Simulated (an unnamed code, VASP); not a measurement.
## MgTe: VASP beside the unnamed code

The input POSCAR:

```
MgTe
1.0
    4.4860829330      0.0000000000      0.0000000000
   -2.2430414665      3.8850617834      0.0000000000
    0.0000000000      0.0000000000      7.5761177589
Mg Te
2 2
Direct
    0.3333333333      0.6666666667      0.0029702772
    0.6666666667      0.3333333333      0.5029702772
    0.3333333333      0.6666666667      0.3720297228
    0.6666666667      0.3333333333      0.8720297228
```

File INCAR.step1:

```
SYSTEM = MgTe
  PREC = Accurate
  ENCUT = 520
  EDIFF = 1E-5
  ISMEAR = 0
  SIGMA = 0.01
  LREAL = .False.
  LASPH = .True.
  NELM = 120
  ALGO = Normal
  ISIF = 2
  LWAVE = .True.
  LCHARG = .False.
  NBANDS = 16
  GGA = PE
  GGA_COMPAT = .False.
```

INCAR.step2

```
SYSTEM = MgTe
  PREC = Accurate
  ENCUT = 520
  EDIFF = 1E-6
  ISMEAR = 0
  SIGMA = 0.01
  LREAL = .False.
  LASPH = .True.
  NELM = 120
  ALGO = Normal
  ISIF = 2
  LWAVE = .False.
  LCHARG = .False.
  GGA = PE
  LHFCALC = .True.
  HFSCREEN = 0.2079
  PRECFOCK = Normal
  NBANDS = 16
  ISTART = 1
  GGA_COMPAT = .False.
```

File KPOINTS:

```
regular mesh
0
Gamma
  6 6 2
  0 0 0
```

Input for the unnamed code:

```yaml
crystal:
  lattice:
    - [4.486082933, 0.0, 0.0]
    - [-2.2430414665, 3.8850617834, 0.0]
    - [0.0, 0.0, 7.5761177589]
  atoms:
    - { symbol: Mg, position: [0.3333333333, 0.6666666667, 0.0029702772] }
    - { symbol: Mg, position: [0.6666666667, 0.3333333333, 0.5029702772] }
    - { symbol: Te, position: [0.3333333333, 0.6666666667, 0.3720297228] }
    - { symbol: Te, position: [0.6666666667, 0.3333333333, 0.8720297228] }
kpoints:
  mp_grid: { grid: [6, 6, 2] }
  band_path:
    path:
      - [0.0, 0.0, 0.0]
      - [0.5, 0.0, 0.0]
      - [0.3333333333, 0.3333333333, 0.0]
      - [0.0, 0.0, 0.5]
      - [0.5, 0.0, 0.5]
      - [0.3333333333, 0.3333333333, 0.5]
    npoints: 1
hamiltonian:
  xc: hse06
scf:
  occupations: { method: fixed }
  n_extra_bands: 5
output:
  forces: true
  stress: true
  eigenvalues: true
```

Change from the starting cell: epitaxial_xy strain -2.0%.

Alike in both runs: task single point; functional HSE06; k mesh 6 × 6 × 2; no spin polarisation.

|  | VASP | unnamed code |
| --- | --- | --- |
| version | VASP 6.6.1 | unnamed code |
| potentials or method | VASP PAW PBE potentials, release 64 (Mg, Te) | plane waves, PAW |
| plane-wave cutoff (eV) | 520 | 420 |
| occupations | gaussian, width 0.01 eV | fixed |
| valence electrons in the cell | 16 | 52 |

VASP gave:

```
gap on the k mesh at the Fermi level (eV)                     : 3.19
pressure (GPa)                                                : 0.7
traceless stress, the component that is largest in VASP (GPa) : -0.91
rms of the force components (eV/Å)                            : 0.005
```

Problem. What did the unnamed code give for the same quantities?

Solution. gap on the k mesh at the Fermi level (eV): 3.31; pressure (GPa): 0.8; traceless stress, the component that is largest in VASP (GPa): -0.91; rms of the force components (eV/Å): 0.004.

Atom by atom the forces differ by 0.001 eV/Å (rms over components). VASP's potentials hold 16 valence electrons a cell and the unnamed code's 52, so a difference there can come from the potentials and not from the codes. The unnamed code's warnings: stress exchange threshold loose, stress scf threshold loose.

Neither program's run includes spin-orbit coupling.

Run times:

|  | VASP | unnamed code |
| --- | --- | --- |
| wall time | not given | 31 s |
| run on | 1 core | 2 threads |
| processor | virtual AMD Turin | AMD EPYC 7R13 (Zen 3) |
| GPUs | none | 1 NVIDIA H100 GPU |
| launch command | `mpirun -np 1 vasp_std > vasp.out` | not recorded |

Each time is that of a single run on a shared host, so it is rough. A time includes anything else that the run computed. The unnamed code was a development build.
